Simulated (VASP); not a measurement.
# VN2 (I4/mcm) in VASP: further runs

The runs below take VN2 through single point, relaxation of cell and atoms, with PBEsol, PBE.

Program: VASP 6.6.1. These are calculated values, not measurements. Logs are shortened: lines on timing, memory, paths and dates and some standing lists are left out, and cuts for length are marked.

## (1) The cell of the first run

It takes space group I4/mcm (No. 140, tetragonal). Conventional cell: a = 4.301 Å, b = 4.301 Å, c = 4.983 Å, α = 90.00°, β = 90.00°, γ = 90.00°. V (site symmetry 422) has 8 N at 2.13 Å and 2 V at 2.49 Å within 2.8 Å. N (site symmetry m2m) has 1 N at 1.40 Å within 1.9 Å.

## (2) Single point, PBEsol

Contents of INCAR:

```
SYSTEM = VN2
  PREC = Accurate
  ENCUT = 520
  EDIFF = 1E-6
  ISMEAR = 1
  SIGMA = 0.3
  LREAL = .FALSE.
  LASPH = .TRUE.
  NELM = 60
  ALGO = Normal
  ISIF = 2
  LWAVE = .FALSE.
  LCHARG = .TRUE.
  GGA = PS
  LELF = .TRUE.
  LVHAR = .TRUE.
  NBANDS = 32
```

Contents of KPOINTS:

```
Automatic mesh
0
G
  12 12 12
  0 0 0
```

Contents of POSCAR:

```
VN2
1.0
   -2.1507500000      2.1507500000      2.4913500000
    2.1507500000     -2.1507500000      2.4913500000
    2.1507500000      2.1507500000     -2.4913500000
V N
2 4
Direct
    0.2500000000      0.2500000000      0.0000000000
    0.7500000000      0.7500000000      0.0000000000
    0.1151000000      0.6151000000      0.7302000000
    0.6151000000      0.8849000000      0.5000000000
    0.8849000000      0.3849000000      0.2698000000
    0.3849000000      0.1151000000      0.5000000000
```

Potentials or basis: VASP PAW PBE potentials, release 64 (V_sv, N).

Started as:

```
cat potpaw_PBE.64/V_sv/POTCAR potpaw_PBE.64/N/POTCAR > POTCAR
mpirun -np 1 vasp_std > vasp.out
```

OUTCAR:

```text
SYSTEM = VN2
   PREC = Accurate
   ENCUT = 520
   EDIFF = 1E-6
   ISMEAR = 1
   LREAL = .FALSE.
   LASPH = .TRUE.
   NELM = 60
   ISIF = 2
   GGA = PS

 ion  position               nearest neighbor table
   1  0.250  0.250  0.000-   5 2.13   3 2.13   4 2.13   6 2.13   6 2.13   3 2.13   4 2.13   5 2.13
                             2 2.49   2 2.49
   2  0.750  0.750  0.000-   5 2.13   3 2.13   4 2.13   6 2.13   4 2.13   6 2.13   3 2.13   5 2.13
                             1 2.49   1 2.49
   3  0.115  0.615  0.730-   5 1.40   1 2.13   1 2.13   2 2.13   2 2.13
   4  0.615  0.885  0.500-   6 1.40   2 2.13   1 2.13   2 2.13   1 2.13
   5  0.885  0.385  0.270-   3 1.40   2 2.13   1 2.13   2 2.13   1 2.13
   6  0.385  0.115  0.500-   4 1.40   1 2.13   2 2.13   1 2.13   2 2.13

  LATTYP: Found a body centered tetragonal cell.
 ALAT       =     4.3015000000
 C/A-ratio  =     1.1583633616

  Lattice vectors:

 A1 = (  -2.1507500000,   2.1507500000,   2.4913500000)
 A2 = (   2.1507500000,  -2.1507500000,   2.4913500000)
 A3 = (   2.1507500000,   2.1507500000,  -2.4913500000)

Analysis of symmetry for initial positions (statically):
=====================================================================
 Subroutine PRICEL returns:
 Original cell was already a primitive cell.

 Routine SETGRP: Setting up the symmetry group for a
 body centered tetragonal supercell.

 Subroutine GETGRP returns: Found 16 space group operations
 (whereof  8 operations were pure point group operations)
 out of a pool of 16 trial point group operations.

The static configuration has the point symmetry C_4h.
 The point group associated with its full space group is D_4h.

Analysis of symmetry for dynamics (positions and initial velocities):
=====================================================================
 Subroutine PRICEL returns:
 Original cell was already a primitive cell.

 Routine SETGRP: Setting up the symmetry group for a
 body centered tetragonal supercell.

 Subroutine GETGRP returns: Found 16 space group operations
 (whereof  8 operations were pure point group operations)
 out of a pool of 16 trial point group operations.

The dynamic configuration has the point symmetry C_4h.
 The point group associated with its full space group is D_4h.

 Subroutine INISYM returns: Found 16 space group operations
 (whereof  8 operations are pure point group operations),
 and found     1 'primitive' translations

----------------------------------------------------------------------------------------

                                     Primitive cell

  volume of cell :      46.0972

  direct lattice vectors                    reciprocal lattice vectors
    -2.150750000  2.150750000  2.491350000     0.000000000  0.232477043  0.200694403
     2.150750000 -2.150750000  2.491350000     0.232477043  0.000000000  0.200694403
     2.150750000  2.150750000 -2.491350000     0.232477043  0.232477043  0.000000000

  length of vectors
     3.931701406  3.931701406  3.931701406     0.307121830  0.307121830  0.328772187

  position of ions in fractional coordinates (direct lattice)
     0.250000000  0.250000000  0.000000000
     0.750000000  0.750000000  0.000000000
     0.115100000  0.615100000  0.730200000
     0.615100000  0.884900000  0.500000000
     0.884900000  0.384900000  0.269800000
     0.384900000  0.115100000  0.500000000

  ion indices of the primitive-cell ions
   primitive index   ion index
                 1           1
                 2           2
                 3           3
                 4           4
                 5           5
                 6           6

----------------------------------------------------------------------------------------

 KPOINTS: Automatic mesh

Automatic generation of k-mesh.
 Grid dimensions read from file:
 generate k-points for:   12   12   12

 Generating k-lattice:

  Cartesian coordinates                     Fractional coordinates (reciprocal lattice)
     0.000000000  0.019373087  0.016724534     0.083333333  0.000000000  0.000000000
     0.019373087  0.000000000  0.016724534     0.000000000  0.083333333  0.000000000
     0.019373087  0.019373087  0.000000000     0.000000000  0.000000000  0.083333333

  Length of vectors
     0.025593486  0.025593486  0.027397682

  Shift w.r.t. Gamma in fractional coordinates (k-lattice)
     0.000000000  0.000000000  0.000000000

 Subroutine IBZKPT returns following result:
 ===========================================

 Found    163 irreducible k-points:

 Following reciprocal coordinates:
            Coordinates               Weight
  0.000000  0.000000  0.000000      1.000000
  0.083333 -0.000000  0.000000      8.000000
  0.166667 -0.000000  0.000000      8.000000
  0.250000  0.000000  0.000000      8.000000
  0.333333 -0.000000  0.000000      8.000000
  0.416667  0.000000 -0.000000      8.000000
[... 16 lines left out ...]
  0.500000  0.166667  0.000000     16.000000
 -0.416667  0.166667  0.000000     16.000000
 [... further k-points ...]
   k-points           NKPTS =    163   k-points in BZ     NKDIM =    163   number of bands    NBANDS=     32
   number of dos      NEDOS =    301   number of ions     NIONS =      6
   total plane-waves  NPLWV =  27000
   dimension x,y,z NGX =    30 NGY =   30 NGZ =   30
   dimension x,y,z NGXF=    60 NGYF=   60 NGZF=   60
   ions per type =               2   4
   NGX,Y,Z   is equivalent  to a cutoff of  12.69, 12.69, 12.69 a.u.
   NGXF,Y,Z  is equivalent  to a cutoff of  25.37, 25.37, 25.37 a.u.
 SYSTEM =  VN2
   PREC   = accura    normal or accurate (medium, high low for compatibility)
   ISTART =      0    job   : 0-new  1-cont  2-samecut
   ICHARG =      2    charge: 1-file 2-atom 10-const
   ISPIN  =      1    spin polarized calculation?
   LNONCOLLINEAR =      F non collinear calculations
   LSORBIT =      F    spin-orbit coupling
   LASPH  =      T    aspherical Exc in radial PAW
   ENCUT  =  520.0 eV  38.22 Ry    6.18 a.u.   7.31  7.31  7.31*2*pi/ulx,y,z
   NELM   =     60;   NELMIN=  2; NELMDL= -5     # of ELM steps
   EDIFF  = 0.1E-05   stopping-criterion for ELM
   LREAL  =      F    real-space projection
   EDIFFG = 0.1E-04   stopping-criterion for IOM
   NSW    =      0    number of steps for IOM
   IBRION =     -1    ionic relax: 0-MD 1-quasi-New 2-CG
   NFREE  =      0    steps in history (QN), initial steepest desc. (CG)
   ISIF   =      2    stress and relaxation
   ISYM   =      2    0-nonsym 1-usesym 2-fastsym
   POTIM  = 0.5000    time-step for ionic-motion
   TEBEG  =    0.0;   TEEND  =   0.0 temperature during run
   PSTRESS=    0.0 pullay stress
   NELECT =      46.0000    total number of electrons
   NUPDOWN=      -1.0000    fix difference up-down
   EMIN   =  10.00;   EMAX   =-10.00  energy-range for DOS
   EFERMI =   0.00;   METHOD = LEGACY
   ISMEAR =     1;   SIGMA  =   0.30  broadening in eV -4-tet -1-fermi 0-gaus
   EFERMI_NEDOS =   21; number of points for ismear=-14 and -15
   IALGO  =     38    algorithm
   IMIX   =      4    mixing-type and parameters
     AMIX     =   0.40;   BMIX     =  1.00
     AMIX_MAG =   1.60;   BMIX_MAG =  1.00
  volume/ion in A,a.u.               =       7.68        51.85
  Fermi-wavevector in a.u.,A,eV,Ry     =   1.635947  3.091492 36.413581  2.676323
  Thomas-Fermi vector in A             =   2.727335
   LORBIT       =      0    0 simple, 1 ext, 2 COOP (PROOUT), +10 PAW based schemes
   GGA     = PS    functional components
   LHFCALC =     F    Hartree Fock is set to
   AEXX    =    0.0000 exact exchange contribution
   IVDW    =     0    specifies the selected vdW correction
   LEPSILON=     F    determine dielectric tensor
   LRPA    =     F    only Hartree local field effects (RPA)
 non-spin polarized calculation
 Methfessel and Paxton  Order N= 1 SIGMA  =   0.30
  energy-cutoff  :      520.00
  volume of cell :       46.10
 maximum number of plane-waves:      1268
 NGX is ok and might be reduce to    30
   NGX = 15   NGY = 15   NGZ = 15

 number of electron      46.0000009 magnetization

 Free energy of the ion-electron system (eV)
  ---------------------------------------------------
  ext. energy  EPLUGINS =         0.00000000
  ---------------------------------------------------
  free energy    TOTEN  =       -56.92966332 eV

  energy without entropy =      -56.93615797  energy(sigma->0) =      -56.93182820

 E-fermi :  11.3503     XC(G=0): -13.8844

 val. band max:       11.3466575891   @ k =   0.5000   0.5000   0.4167
 cond. band min:      11.3546346461   @ k =   0.5000   0.5000   0.0000
 fundamental gap:      0.0079770570
 Fermi energy:        11.3503148951

 k-point     1 :       0.0000    0.0000    0.0000
  band No.  band energies     occupation
      1     -54.0072      2.00000
      2     -53.8420      2.00000
      3     -28.2168      2.00000
      4     -27.9704      2.00000
      5     -27.9704      2.00000
      6     -27.9597      2.00000
[... 24 lines left out ...]
     31      13.6228     -0.00000
     32      15.8306     -0.00000

 k-point     2 :       0.0833   -0.0000    0.0000
  band No.  band energies     occupation
      1     -54.0043      2.00000
      2     -53.8447      2.00000
      3     -28.2033      2.00000
      4     -27.9711      2.00000
      5     -27.9708      2.00000
      6     -27.9611      2.00000
[... 24 lines left out ...]
     31      13.7333     -0.00000
     32      15.7219     -0.00000
[... 733 lines left out ...]
     31      14.2089     -0.00000
     32      15.0601     -0.00000

 k-point    24 :      -0.4167    0.1667    0.0000
  band No.  band energies     occupation
      1     -53.9753      2.00000
      2     -53.8724      2.00000
      3     -28.1161      2.00000
      4     -28.0586      2.00000
      5     -27.9850      2.00000
      6     -27.9579      2.00000
[... 24 lines left out ...]
     31      14.3566     -0.00000
     32      15.0402     -0.00000

 [... further k-points ...]

------------------------ aborting loop because EDIFF is reached ----------------------------------------

  FORCE on cell =-STRESS in cart. coord.  units (eV):
  Direction    XX          YY          ZZ          XY          YZ          ZX
  --------------------------------------------------------------------------------------
  -------------------------------------------------------------------------------------
  Total       -3.0562227     -3.0562227     -3.3252682      0.0000000     -0.0000000     -0.0000000
  in kB     -106.2235906   -106.2235906   -115.5746714      0.0000000     -0.0000000     -0.0000000
  external PRESSURE =    -109.3406175 kB  Pullay stress =       0.0000000 kB

 VOLUME and BASIS-vectors are now :
 -----------------------------------------------------------------------------
  energy-cutoff  :      520.00
  volume of cell :       46.10
      direct lattice vectors                 reciprocal lattice vectors
    -2.150750000  2.150750000  2.491350000     0.000000000  0.232477043  0.200694403
     2.150750000 -2.150750000  2.491350000     0.232477043  0.000000000  0.200694403
     2.150750000  2.150750000 -2.491350000     0.232477043  0.232477043  0.000000000

 POSITION                                       TOTAL-FORCE (eV/Angst)
 -----------------------------------------------------------------------------------
      0.00000      0.00000      1.24568        -0.000000     -0.000000      0.000000
      0.00000      0.00000      3.73703        -0.000000     -0.000000      0.000000
      2.64585      0.49510      0.00000        -0.262427     -0.262427     -0.000000
      1.65565      0.49510      2.49135         0.262427     -0.262427     -0.000000
     -0.49510      1.65565      2.49135         0.262427      0.262427      0.000000
      0.49510      1.65565      0.00000        -0.262427      0.262427      0.000000
 -----------------------------------------------------------------------------------
    total drift:                                0.000000      0.000000     -0.000000

  FREE ENERGIE OF THE ION-ELECTRON SYSTEM (eV)
  ---------------------------------------------------
  free  energy   TOTEN  =       -56.9296633173 eV

  energy  without entropy=      -56.9361579658  energy(sigma->0) =      -56.93182820
```

Wall time 8.4 min (1 thread of Intel Xeon 8259CL, shared host); peak memory 0.28 GiB.

What came out:

| Quantity | Value |
| --- | --- |
| Free energy | -56.9297 eV |
| Pressure | -10.9 GPa |
| Largest force | 0.371 eV/Å |
| Band gap on the k mesh | zero (bands 23 and 24 overlap by 0.36 eV) |

Forces on the atoms (eV/Å):
```
V    0.000  0.000  0.000
V    0.000  0.000  0.000
N   -0.262 -0.262  0.000
N    0.262 -0.262  0.000
N    0.262  0.262  0.000
N   -0.262  0.262  0.000
```

Levels at points of the mesh, in eV from the Fermi level:
```
           k point  band 19  band 20  band 21  band 22  band 23  band 24  band 25  band 26  band 27  band 28
(0.00, 0.00, 0.00)    -3.36    -2.93    -2.65    -2.65    -2.65     0.76     0.90     0.90     1.35     1.96
(0.50, 0.00, 0.00)    -3.40    -3.40    -3.20    -3.20     0.18     0.18     0.74     0.74     1.06     1.06
(0.50, 0.50, 0.00)    -4.94    -4.62    -2.79    -2.59    -1.39     0.00     0.78     1.11     1.87     2.19
(0.50, 0.50, 0.50)    -4.70    -2.15    -2.15    -0.27    -0.15    -0.11    -0.08     0.03     1.94     1.94
```

Caveat: the cell stands under tension; the PAW data sets were made with another functional, which shifts forces and pressure a little; the run has no spin polarisation. With open d or f shells a metallic result of PBEsol can be an artefact of self-interaction; +U or a hybrid may open a gap.

(Part 1 of 3 ends here.)
